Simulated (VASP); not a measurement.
# BaTiO3 (Cm) in VASP: further runs

The runs below take BaTiO3 through single point, with PBE.

All numbers are computed with VASP 6.6.1; they aren't measurements. Logs are shortened: lines on timing, memory, paths and dates and some standing lists are left out, and cuts for length are marked.

**1. The cell of the first run**

Symmetry: Cm, No. 8, monoclinic system. The conventional cell has a = 5.757 Å, b = 5.898 Å, c = 4.060 Å, α = 90.00°, β = 90.43°, γ = 90.00°. Within 3.7 Å of Ba (site symmetry m) lie 12 O at 2.78 to 3.00 Å and 8 Ti at 3.43 to 3.64 Å. Ti (site symmetry m) has 6 O at 1.87 to 2.24 Å within 2.5 Å. O (site symmetry m) has 2 Ti at 1.87 to 2.21 Å within 2.5 Å. O (site symmetry 1) has 2 Ti at 1.90 to 2.24 Å within 2.5 Å.

**2. Single point, PBE (strain +0.0300 x Voigt [1, 0, 0, 0, 0, 0])**

INCAR reads:

```
SYSTEM = BaTiO3
PREC = Accurate ; ENCUT = 1340
EDIFF = 1E-6 ; ISMEAR = 0
SIGMA = 0.05 ; LREAL = .FALSE.
LASPH = .TRUE. ; NELM = 120
ALGO = Normal ; ISIF = 2
LWAVE = .FALSE. ; LCHARG = .TRUE.
GGA = PE ; LELF = .TRUE.
LVHAR = .TRUE. ; NBANDS = 28
GGA_COMPAT = .FALSE.
```

KPOINTS reads:

```
regular mesh
0
G
  6 6 6
  0 0 0
```

POSCAR reads:

```
BaTiO3
1.0
    2.9489628118      1.6529946342      2.3563003940
   -2.9489628118      1.6529946342      2.3563003940
    0.0000000000     -3.3059892684      2.3563003940
Ba Ti O
1 1 3
Direct
    0.0049545205      0.0049545205      0.0049545205
    0.5191875227      0.5191875227      0.5191875227
    0.4883938465      0.4883938465      0.9777702638
    0.4883938465      0.9777702638      0.4883938465
    0.9777702638      0.4883938465      0.4883938465
```

Potentials or basis: VASP PAW PBE potentials, release 64 (Ba_sv, Ti_sv, O_h).

Run with:

```
> cat potpaw_PBE.64/Ba_sv/POTCAR potpaw_PBE.64/Ti_sv/POTCAR potpaw_PBE.64/O_h/POTCAR > POTCAR
> mpirun -np 1 vasp_std > vasp.out
```

OUTCAR:

```text
SYSTEM = BaTiO3
   PREC = Accurate
   ENCUT = 1340
   EDIFF = 1E-6
   ISMEAR = 0
   LREAL = .FALSE.
   LASPH = .TRUE.
   NELM = 120
   ISIF = 2
   GGA = PE

 ion  position               nearest neighbor table
   1  0.005  0.005  0.005-   3 2.78   4 2.81   5 2.81   5 2.89   4 2.89   4 2.89   5 2.89   3 2.95
                             3 2.95   3 2.98   4 3.00   5 3.00   2 3.43   2 3.48   2 3.54   2 3.55
   2  0.519  0.519  0.519-   3 1.87   4 1.90   5 1.90   3 2.21   1 3.43   1 3.48   1 3.54   1 3.55
                             1 3.55   1 3.61   1 3.61   1 3.64
   3  0.488  0.488  0.978-   2 1.87   2 2.21   1 2.78   1 2.95   1 2.95   1 2.98
   4  0.488  0.978  0.488-   2 1.90   1 2.81   1 2.89   1 2.89   1 3.00
   5  0.978  0.488  0.488-   2 1.90   1 2.81   1 2.89   1 2.89   1 3.00

  LATTYP: Found a base centered monoclinic cell.
 ALAT       =     5.7565763462
 B/A-ratio  =     1.0245543999
 C/A-ratio  =     0.7052400250
 COS(beta)  =    -0.0074769073

  Lattice vectors:

 A1 = (  -2.9489628118,  -1.6529946342,  -2.3563003940)
 A2 = (   2.9489628118,  -1.6529946342,  -2.3563003940)
 A3 = (   0.0000000000,  -3.3059892684,   2.3563003940)

Analysis of symmetry for initial positions (statically):
=====================================================================
 Subroutine PRICEL returns:
 Original cell was already a primitive cell.

 Routine SETGRP: Setting up the symmetry group for a
 base centered monoclinic supercell.

 Subroutine GETGRP returns: Found  2 space group operations
 (whereof  2 operations were pure point group operations)
 out of a pool of  4 trial point group operations.

The static configuration has the point symmetry C_1h.

Analysis of symmetry for dynamics (positions and initial velocities):
=====================================================================
 Subroutine PRICEL returns:
 Original cell was already a primitive cell.

 Routine SETGRP: Setting up the symmetry group for a
 base centered monoclinic supercell.

 Subroutine GETGRP returns: Found  2 space group operations
 (whereof  2 operations were pure point group operations)
 out of a pool of  4 trial point group operations.

The dynamic configuration has the point symmetry C_1h.

 Subroutine INISYM returns: Found  2 space group operations
 (whereof  2 operations are pure point group operations),
 and found     1 'primitive' translations

----------------------------------------------------------------------------------------

                                     Primitive cell

  volume of cell :      68.9164

  direct lattice vectors                    reciprocal lattice vectors
     2.948962812  1.652994634  2.356300394     0.169551138  0.100827107  0.141464702
    -2.948962812  1.652994634  2.356300394    -0.169551138  0.100827107  0.141464702
     0.000000000 -3.305989268  2.356300394     0.000000000 -0.201654214  0.141464702

  length of vectors
     4.120791729  4.120791729  4.059768046     0.242746691  0.242746691  0.246326377

  position of ions in fractional coordinates (direct lattice)
     0.004954521  0.004954521  0.004954521
     0.519187523  0.519187523  0.519187523
     0.488393847  0.488393847  0.977770264
     0.488393847  0.977770264  0.488393847
     0.977770264  0.488393847  0.488393847

  ion indices of the primitive-cell ions
   primitive index   ion index
                 1           1
                 2           2
                 3           3
                 4           4
                 5           5

----------------------------------------------------------------------------------------

 KPOINTS: regular mesh

Automatic generation of k-mesh.
 Grid dimensions read from file:
 generate k-points for:    6    6    6

 Generating k-lattice:

  Cartesian coordinates                     Fractional coordinates (reciprocal lattice)
     0.028258523  0.016804518  0.023577450     0.166666667  0.000000000 -0.000000000
    -0.028258523  0.016804518  0.023577450     0.000000000  0.166666667 -0.000000000
     0.000000000 -0.033609036  0.023577450    -0.000000000 -0.000000000  0.166666667

  Length of vectors
     0.040457782  0.040457782  0.041054396

  Shift w.r.t. Gamma in fractional coordinates (k-lattice)
     0.000000000  0.000000000  0.000000000

 Subroutine IBZKPT returns following result:
 ===========================================

 Found     68 irreducible k-points:

 Following reciprocal coordinates:
            Coordinates               Weight
  0.000000  0.000000  0.000000      1.000000
  0.166667 -0.000000 -0.000000      4.000000
  0.333333 -0.000000 -0.000000      4.000000
  0.500000 -0.000000 -0.000000      2.000000
  0.166667  0.166667 -0.000000      2.000000
  0.333333  0.166667  0.000000      4.000000
[... 16 lines left out ...]
 -0.333333  0.166667  0.166667      4.000000
 -0.166667  0.166667  0.166667      4.000000
 [... further k-points ...]
   k-points           NKPTS =     68   k-points in BZ     NKDIM =     68   number of bands    NBANDS=     28
   number of dos      NEDOS =    301   number of ions     NIONS =      5
   total plane-waves  NPLWV = 120000
   dimension x,y,z NGX =    50 NGY =   50 NGZ =   48
   dimension x,y,z NGXF=   100 NGYF=  100 NGZF=   96
   ions per type =               1   1   3
   NGX,Y,Z   is equivalent  to a cutoff of  20.17, 20.17, 19.66 a.u.
   NGXF,Y,Z  is equivalent  to a cutoff of  40.34, 40.34, 39.31 a.u.
 SYSTEM =  BaTiO3
   PREC   = accura    normal or accurate (medium, high low for compatibility)
   ISTART =      0    job   : 0-new  1-cont  2-samecut
   ICHARG =      2    charge: 1-file 2-atom 10-const
   ISPIN  =      1    spin polarized calculation?
   LNONCOLLINEAR =      F non collinear calculations
   LSORBIT =      F    spin-orbit coupling
   LASPH  =      T    aspherical Exc in radial PAW
   ENCUT  = 1340.0 eV  98.49 Ry    9.92 a.u.  12.30 12.30 12.12*2*pi/ulx,y,z
   NELM   =    120;   NELMIN=  2; NELMDL= -5     # of ELM steps
   EDIFF  = 0.1E-05   stopping-criterion for ELM
   LREAL  =      F    real-space projection
   EDIFFG = 0.1E-04   stopping-criterion for IOM
   NSW    =      0    number of steps for IOM
   IBRION =     -1    ionic relax: 0-MD 1-quasi-New 2-CG
   NFREE  =      0    steps in history (QN), initial steepest desc. (CG)
   ISIF   =      2    stress and relaxation
   ISYM   =      2    0-nonsym 1-usesym 2-fastsym
   POTIM  = 0.5000    time-step for ionic-motion
   TEBEG  =    0.0;   TEEND  =   0.0 temperature during run
   PSTRESS=    0.0 pullay stress
   NELECT =      40.0000    total number of electrons
   NUPDOWN=      -1.0000    fix difference up-down
   EMIN   =  10.00;   EMAX   =-10.00  energy-range for DOS
   EFERMI =   0.00;   METHOD = LEGACY
   ISMEAR =     0;   SIGMA  =   0.05  broadening in eV -4-tet -1-fermi 0-gaus
   EFERMI_NEDOS =   21; number of points for ismear=-14 and -15
   IALGO  =     38    algorithm
   IMIX   =      4    mixing-type and parameters
     AMIX     =   0.40;   BMIX     =  1.00
     AMIX_MAG =   1.60;   BMIX_MAG =  1.00
  volume/ion in A,a.u.               =      13.78        93.01
  Fermi-wavevector in a.u.,A,eV,Ry     =   1.365591  2.580593 25.372668  1.864838
  Thomas-Fermi vector in A             =   2.491806
   LORBIT       =      0    0 simple, 1 ext, 2 COOP (PROOUT), +10 PAW based schemes
   GGA     = PE    functional components
   LHFCALC =     F    Hartree Fock is set to
   AEXX    =    0.0000 exact exchange contribution
   IVDW    =     0    specifies the selected vdW correction
   LEPSILON=     F    determine dielectric tensor
   LRPA    =     F    only Hartree local field effects (RPA)
 non-spin polarized calculation
 Gauss-broadening in eV      SIGMA  =   0.05
  energy-cutoff  :     1340.00
  volume of cell :       68.92
 maximum number of plane-waves:      7706
 NGX is ok and might be reduce to    50

 number of electron      40.0000000 magnetization

 Free energy of the ion-electron system (eV)
  ---------------------------------------------------
  ext. energy  EPLUGINS =         0.00000000
  ---------------------------------------------------
  free energy    TOTEN  =       -40.05128524 eV

  energy without entropy =      -40.05128524  energy(sigma->0) =      -40.05128524

 E-fermi :   3.9031     XC(G=0): -10.8588

 val. band max:        3.5744085282   @ k =   0.5000   0.5000   0.5000
 cond. band min:       6.0051884033   @ k =   0.0000   0.0000   0.0000
 fundamental gap:      2.4307798751
 Fermi energy:         3.9030861016

 k-point     1 :       0.0000    0.0000    0.0000
  band No.  band energies     occupation
      1     -52.8773      2.00000
      2     -29.1268      2.00000
      3     -29.1184      2.00000
      4     -29.0907      2.00000
      5     -21.4273      2.00000
      6     -13.0967      2.00000
[... 20 lines left out ...]
     27       8.6520      0.00000
     28      10.1717      0.00000

 k-point     2 :       0.1667   -0.0000   -0.0000
  band No.  band energies     occupation
      1     -52.8772      2.00000
      2     -29.1299      2.00000
      3     -29.1197      2.00000
      4     -29.0944      2.00000
      5     -21.4083      2.00000
      6     -13.1087      2.00000
[... 20 lines left out ...]
     27       9.1046      0.00000
     28      10.7894      0.00000

 k-point     3 :       0.3333   -0.0000   -0.0000
  band No.  band energies     occupation
      1     -52.8768      2.00000
      2     -29.1410      2.00000
      3     -29.1204      2.00000
      4     -29.0986      2.00000
      5     -21.3698      2.00000
      6     -13.1818      2.00000
[... 20 lines left out ...]
     27      10.1301      0.00000
     28      11.6229      0.00000

 k-point     4 :       0.5000   -0.0000   -0.0000
  band No.  band energies     occupation
      1     -52.8767      2.00000
      2     -29.1480      2.00000
      3     -29.1204      2.00000
      4     -29.0996      2.00000
      5     -21.3503      2.00000
      6     -13.2345      2.00000
[... 578 lines left out ...]
     27      11.2515      0.00000
     28      12.0623      0.00000

 k-point    23 :      -0.3333    0.1667    0.1667
  band No.  band energies     occupation
      1     -52.8765      2.00000
      2     -29.1423      2.00000
      3     -29.1298      2.00000
      4     -29.1050      2.00000
      5     -21.3400      2.00000
      6     -13.0084      2.00000
[... 20 lines left out ...]
     27      10.7195      0.00000
     28      11.6828      0.00000

 k-point    24 :      -0.1667    0.1667    0.1667
  band No.  band energies     occupation
      1     -52.8768      2.00000
      2     -29.1355      2.00000
      3     -29.1269      2.00000
      4     -29.0990      2.00000
      5     -21.3730      2.00000
      6     -13.0268      2.00000
[... 20 lines left out ...]
     27       9.8183      0.00000
     28      11.1744      0.00000

 [... further k-points ...]
[... 5 lines left out ...]
  --------------------------------------------------------------------------------------
  -------------------------------------------------------------------------------------
  Total       -3.0712030     -0.5766191     -0.3902259      0.0000000      0.1402210      0.0000000
  in kB      -71.3997116    -13.4053123     -9.0720217      0.0000000      3.2598763      0.0000000
  external PRESSURE =     -31.2923485 kB  Pullay stress =       0.0000000 kB

 VOLUME and BASIS-vectors are now :
 -----------------------------------------------------------------------------
  energy-cutoff  :     1340.00
  volume of cell :       68.92
      direct lattice vectors                 reciprocal lattice vectors
     2.948962812  1.652994634  2.356300394     0.169551138  0.100827107  0.141464702
    -2.948962812  1.652994634  2.356300394    -0.169551138  0.100827107  0.141464702
     0.000000000 -3.305989268  2.356300394     0.000000000 -0.201654214  0.141464702

 POSITION                                       TOTAL-FORCE (eV/Angst)
 -----------------------------------------------------------------------------------
      0.00000      0.00000      0.03502         0.000000     -0.000396     -0.021670
      0.00000      0.00000      3.67009         0.000000      0.137730      0.246925
      0.00000     -1.61787      4.60553         0.000000      0.085905     -0.014756
     -1.44315      0.80894      4.60553         0.293066     -0.111619     -0.105249
      1.44315      0.80894      4.60553        -0.293066     -0.111619     -0.105249
 -----------------------------------------------------------------------------------
    total drift:                               -0.000000      0.001423     -0.000074

  FREE ENERGIE OF THE ION-ELECTRON SYSTEM (eV)
  ---------------------------------------------------
  free  energy   TOTEN  =       -40.0512852447 eV

  energy  without entropy=      -40.0512852447  energy(sigma->0) =      -40.05128524
```

Run time: 5.5 min. Hardware: 1 thread of Intel Xeon 6975P-C (Granite Rapids), shared host; peak memory 0.71 GiB.

Results:

| Quantity | Value |
| --- | --- |
| Free energy | -40.0513 eV |
| Pressure | -3.1 GPa |
| Largest force | 0.331 eV/Å |
| Band gap on the k mesh | 2.43 eV (least direct gap 2.97 eV) |

Forces in eV/Å, atoms in the order of the input:
```
Ba   0.000  0.000 -0.022
Ti   0.000  0.138  0.247
O    0.000  0.086 -0.015
O    0.293 -0.112 -0.105
O   -0.293 -0.112 -0.105
```

Levels at points of the mesh, in eV from the valence-band top:
```csv
k point,band 17,band 18,band 19,band 20,band 21,band 22,band 23,band 24
"(0.00, 0.00, 0.00)",-0.99,-0.66,-0.64,-0.54,2.43,2.51,2.60,4.18
"(0.50, 0.00, 0.00)",-1.59,-1.49,-1.06,-0.88,2.61,3.50,3.64,4.23
"(0.50, 0.50, 0.00)",-1.62,-0.99,-0.99,-0.12,3.57,3.64,3.87,4.72
"(0.00, 0.00, 0.50)",-1.66,-1.54,-1.01,-0.95,2.61,3.58,3.77,4.15
"(0.50, 0.00, 0.50)",-1.61,-0.91,-0.83,-0.10,3.57,3.68,3.97,4.58
"(0.50, 0.50, 0.50)",-2.27,-0.07,-0.04,0.00,3.92,4.13,4.21,6.19
```

Caveat: the cell differs from its parent crystal (strain +0.0300 x Voigt [1, 0, 0, 0, 0, 0]); the stress differs along the axes, from -7 to -1 GPa; spin-orbit coupling is left out, which moves the levels of the heavy elements. A k mesh can miss the band edges.

**3. Single point, PBE (strain +0.0150 x Voigt [1, 0, 0, 0, 0, 0])**

INCAR reads:

```
SYSTEM = BaTiO3
  PREC = Accurate
  ENCUT = 1340
  EDIFF = 1E-6
  ISMEAR = 0
  SIGMA = 0.05
  LREAL = .False.
  LASPH = .True.
  NELM = 120
  ALGO = Normal
  ISIF = 2
  LWAVE = .False.
  LCHARG = .True.
  GGA = PE
  LELF = .True.
  LVHAR = .True.
  NBANDS = 28
  GGA_COMPAT = .False.
```

KPOINTS reads:

```
regular mesh
0
Gamma
  6 6 6
  0 0 0
```

POSCAR: that of step 2 with these lines changed.

```diff
@@ -2,4 +2,4 @@
 1.0
-    2.9489628118      1.6529946342      2.3563003940
-   -2.9489628118      1.6529946342      2.3563003940
+    2.9060167514      1.6529946342      2.3563003940
+   -2.9060167514      1.6529946342      2.3563003940
     0.0000000000     -3.3059892684      2.3563003940
```

Potentials or basis: VASP PAW PBE potentials, release 64 (Ba_sv, Ti_sv, O_h).

Run with:

```
> cat potpaw_PBE.64/Ba_sv/POTCAR potpaw_PBE.64/Ti_sv/POTCAR potpaw_PBE.64/O_h/POTCAR > POTCAR
> mpirun -np 1 vasp_std > vasp.out
```

Wall time 5.6 min (1 thread of AMD EPYC 9R45 (Zen 5), shared host); peak memory 0.68 GiB.

The run converged. Its results:

```yaml
Free_energy: -40.0817 eV
Pressure: -1.0 GPa
Largest_force: 0.160 eV/Å
Band_gap_on_the_k_mesh: 2.51 eV (least direct gap 3.05 eV)
```

Forces on the atoms (eV/Å):
```
Ba   0.000  0.000 -0.034
Ti   0.000  0.074  0.105
O    0.000  0.035  0.009
O    0.145 -0.055 -0.040
O   -0.145 -0.055 -0.040
```

Stress tensor (GPa, compression positive):
```
-3.06  0.00  0.00
 0.00 -0.05  0.17
 0.00  0.17  0.16
```

Levels at points of the mesh, in eV from the valence-band top:
| k point | band 18 | band 19 | band 20 | band 21 | band 22 | band 23 |
| --- | --- | --- | --- | --- | --- | --- |
| (0.00, 0.00, 0.00) | -0.67 | -0.59 | -0.54 | 2.51 | 2.55 | 2.68 |
| (0.50, 0.00, 0.00) | -1.50 | -1.05 | -0.88 | 2.68 | 3.61 | 3.76 |
| (0.50, 0.50, 0.00) | -0.95 | -0.91 | -0.10 | 3.69 | 3.74 | 4.00 |
| (0.00, 0.00, 0.50) | -1.53 | -1.00 | -0.94 | 2.68 | 3.65 | 3.82 |
| (0.50, 0.00, 0.50) | -0.91 | -0.84 | -0.09 | 3.70 | 3.76 | 4.05 |
| (0.50, 0.50, 0.50) | -0.05 | -0.04 | 0.00 | 4.05 | 4.26 | 4.30 |

Caveat: the cell differs from its parent crystal (strain +0.0150 x Voigt [1, 0, 0, 0, 0, 0]); spin-orbit coupling is left out, which moves the levels of the heavy elements. A k mesh can miss the band edges.
